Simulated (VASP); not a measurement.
PrWCl2:

```xyz
4
Lattice="4.7502 0.0000 0.0000 -2.3751 4.1138 0.0000 0.0000 0.0000 5.3933" Properties=species:S:1:pos:R:3 pbc="T T T"
Pr    0.0000    0.0000    0.0000
W     0.0000    0.0000    2.6967
Cl    0.0000    2.7426    2.6967
Cl    2.3751    1.3713    2.6967
```

The cell was generated, and may not be a known phase.

```yaml
Program: VASP 6.6.1
Task: relaxation of cell and atoms
Functional: PBE
Potentials_or_basis: VASP PAW PBE potentials, release 64 (Pr_3, W_sv, Cl), 4f in core
Cutoff: 500 eV
k_mesh: 12 × 12 × 10
Occupations: gaussian, width 0.1 eV
Spin: no spin polarisation
```

At the start: pressure 0.1 GPa; volume 26.35 Å³/atom.

Problem. Where does the relaxation end?

Solution. Over 6 steps the energy falls by 3.9 meV/atom and the volume is 26.33 Å³/atom (-0.1 %); space group P6/mmm (No. 191, to 0.1 Å) before and after.

The path:
| step | energy change (eV) | largest force (eV/Å) | pressure (GPa) | volume (Å³) |
| --- | --- | --- | --- | --- |
| 1 | 0.0000 | 0.0000 | 0.14 | 105.39 |
| 2 | -0.0133 | 0.0000 | -0.16 | 105.74 |
| 3 | -0.0150 | 0.0000 | -0.31 | 105.94 |
| 4 | -0.0151 | 0.0000 | -0.29 | 105.92 |
| 5 | -0.0156 | 0.0000 | 0.08 | 105.13 |
| 6 | -0.0157 | 0.0000 | 0.00 | 105.30 |

Final structure:
```cif
data_structure
_symmetry_space_group_name_H-M 'P 1'
_symmetry_Int_Tables_number 1
_cell_length_a 4.7007
_cell_length_b 4.7007
_cell_length_c 5.5028
_cell_angle_alpha 90.000
_cell_angle_beta 90.000
_cell_angle_gamma 120.000
_cell_volume 105.30
loop_
_atom_site_label
_atom_site_type_symbol
_atom_site_fract_x
_atom_site_fract_y
_atom_site_fract_z
_atom_site_occupancy
Pr1 Pr 0.00000 0.00000 0.00000 1
W1 W 0.00000 0.00000 0.50000 1
Cl1 Cl 0.33333 0.66667 0.50000 1
Cl2 Cl 0.66667 0.33333 0.50000 1
```

Caveat: an odd number of electrons without spin polarisation forces a metal; a magnetic or distorted state may lie lower; the run has no spin polarisation.

The PBE cell relaxation behind this (4 atoms in its input) took 9.3 min (wall time) on one MPI rank of AMD EPYC 9R45 (Zen 5). The command was `mpirun -np 1 vasp_std > vasp.out`. The host was shared with other jobs, which can slow a run.
